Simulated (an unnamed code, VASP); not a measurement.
## TiW2N3: VASP beside the unnamed code

```
Ti W N
1.0
     2.48377    1.43401    2.81400
    -2.48377    1.43401    2.81400
     0.00000   -2.86802    2.81400
Ti W N
1 2 3
Direct
  0.50000 0.50000 0.50000
  0.16892 0.16892 0.16892
  0.83108 0.83108 0.83108
  0.66600 0.00000 0.33400
  0.00000 0.33400 0.66600
  0.33400 0.66600 0.00000
```

Alike in both runs: functional PBE; k mesh 12 × 12 × 12; occupations gaussian, width 0.1 eV; no spin polarisation.

The unnamed code relaxed the structure, and its values are those at the end. VASP's run is a single point on that final structure, the one shown.

```csv
,VASP,unnamed code
version,VASP 6.6.1,unnamed code
potentials or method,"VASP PAW PBE potentials, release 64 (Ti_sv, W_sv, N), cutoff 520 eV","scalar-relativistic, plane waves, PAW"
valence electrons in the cell,55,55
```

|  | VASP | unnamed code | unnamed code less VASP |
| --- | --- | --- | --- |
| gap on the k mesh at the Fermi level (eV) | none | none | - |
| pressure (GPa) | 1.1 | 0.0 | -1.16 |
| rms of the force components (eV/Å) | 0.008 | 0.002 | -0.0056 |

A gap of «none» marks a metal or a gap that the smearing closes.

Neither program's run includes spin-orbit coupling.

Run times:

- unnamed code: 6.0 min of wall time on 1 thread of an Intel Xeon at 2.5 GHz (Skylake/Cascade Lake), started by `dft run input.yaml --threads 1 --pin off --max-ram 2560MiB --backend cpu --events-out ev --progress --plain --runs-dir out`.

Each time is that of a single run on a host shared with other jobs, which can slow it. The unnamed code's time covers its whole relaxation, of 4 steps. The unnamed code was a development build. These times show the scale of the cost.
